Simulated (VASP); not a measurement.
MnCl2, 3 atoms in the cell. It takes space group R-3m (No. 166, trigonal). Conventional cell: a = 3.758 Å, b = 3.758 Å, c = 17.813 Å, α = 90.00°, β = 90.00°, γ = 120.00°. Within 3.5 Å of Mn (site symmetry -3m) lie 6 Cl at 2.63 Å. Within 3.5 Å of Cl (site symmetry 3m) lie 3 Mn at 2.63 Å. 

* Program: VASP 6.6.1
* Task: single point
* Functional: PBEsol
* Potentials or basis: VASP PAW PBE potentials, release 64 (Mn_pv, Cl)
* Cutoff: 520 eV
* k mesh: 9 × 9 × 9
* Occupations: fermi-dirac, width 0.08 eV
* Spin: collinear spin, ferromagnetic start
* Starting moments: [4.0, 0.0, 0.0] μB
* Dipole correction: no
* Further INCAR settings: ALGO = Normal; EDIFF = 1e-06; NBANDS = 24

Potentials or basis: VASP PAW PBE potentials, release 64 (Mn_pv, Cl).

The run is started by

```bash
$ cat potpaw_PBE.64/Mn_pv/POTCAR potpaw_PBE.64/Cl/POTCAR > POTCAR
$ mpirun -np 1 vasp_std > vasp.out
```

Hardware: 1 thread of Oxide Virtual Turin-like Processor, on a shared host.

Question: How long does it take, and how much memory?

Answer: Run time: 15 min on 1 thread of Oxide Virtual Turin-like Processor, on a shared host, peak memory 0.5 GiB. Counts: scf iterations 14, k points 85.
